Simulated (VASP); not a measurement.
The system is Pr.

```xyz
1
Lattice="-2.0293 2.0293 2.0293 2.0293 -2.0293 2.0293 2.0293 2.0293 -2.0293" Properties=species:S:1:pos:R:3 pbc="T T T"
Pr    0.0000    0.0000    0.0000
```

Base run:

* Program: VASP 6.6.1
* Functional: PBE
* Potentials or basis: VASP PAW PBE potentials, release 64 (Pr)
* Cutoff: 520 eV
* k mesh: 12 × 12 × 12
* Occupations: fermi-dirac, width 0.03 eV
* Spin: collinear spin, ferromagnetic start
* Starting moments: [2.0] μB

Its results: pressure 0.3 GPa; net moment 2.79 μB per cell; site moments Pr +2.24 μB.

Problem. The run is repeated on the same cell with these changes: functional from PBE to r2SCAN; further incar settings from ALGO = Normal; EDIFF = 1e-06; NBANDS = 16 to ALGO = Normal; EDIFF = 1e-07; NBANDS = 16. What comes out?

Solution. Pressure 2.2 GPa; net moment 2.93 μB per cell; site moments Pr +2.29 μB.

Caveats: the magnetic or orbital state may not be the lowest; the PAW data sets were made with another functional, which shifts forces and pressure a little (some runs).

Wall times: PBE single point, 66 s; r2SCAN single point, 3.2 min. They ran on one MPI rank of Intel Xeon 6975P-C (Granite Rapids). Launch command: `mpirun -np 1 vasp_std > vasp.out`. The times give a sense of scale, and aren't a controlled comparison. The hosts were shared with other jobs.
